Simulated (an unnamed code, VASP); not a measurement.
# Two plane-wave programs on Ti3Nb

```
Ti Nb
1.0
     3.82813    0.00000    0.00000
     0.00000    3.82813    0.00000
     0.00000    0.00000    4.23109
Ti Nb
3 1
Direct
  0.00000 0.50000 0.50000
  0.50000 0.00000 0.50000
  0.50000 0.50000 0.00000
  0.00000 0.00000 0.00000
```

Change from the starting cell: strain -0.050 along x and y, +0.050 along z, atoms carried along.

Alike in both runs: task single point; functional LDA; k mesh 12 × 12 × 12; occupations gaussian, width 0.15 eV; no spin polarisation.

|  | VASP | unnamed code |
| --- | --- | --- |
| version | VASP 6.6.1 | unnamed code |
| potentials or method | VASP PAW LDA potentials, release 64 (Ti_sv, Nb_sv) | scalar-relativistic, plane waves, PAW |
| plane-wave cutoff (eV) | 590 | 420 |
| valence electrons in the cell | 49 | 49 |

The unnamed code gave:

* gap on the k mesh at the Fermi level (eV): none
* pressure (GPa): 7.6
* traceless stress, the component that is largest in VASP (GPa): 1.42

Problem. Which values does VASP return?

Solution. gap on the k mesh at the Fermi level (eV): none; pressure (GPa): 7.5; traceless stress, the component that is largest in VASP (GPa): 1.39.

LDA's correlation is that of Perdew and Zunger in VASP and of Perdew and Wang (1992) in the unnamed code. A gap of «none» marks a metal or a gap that the smearing closes.
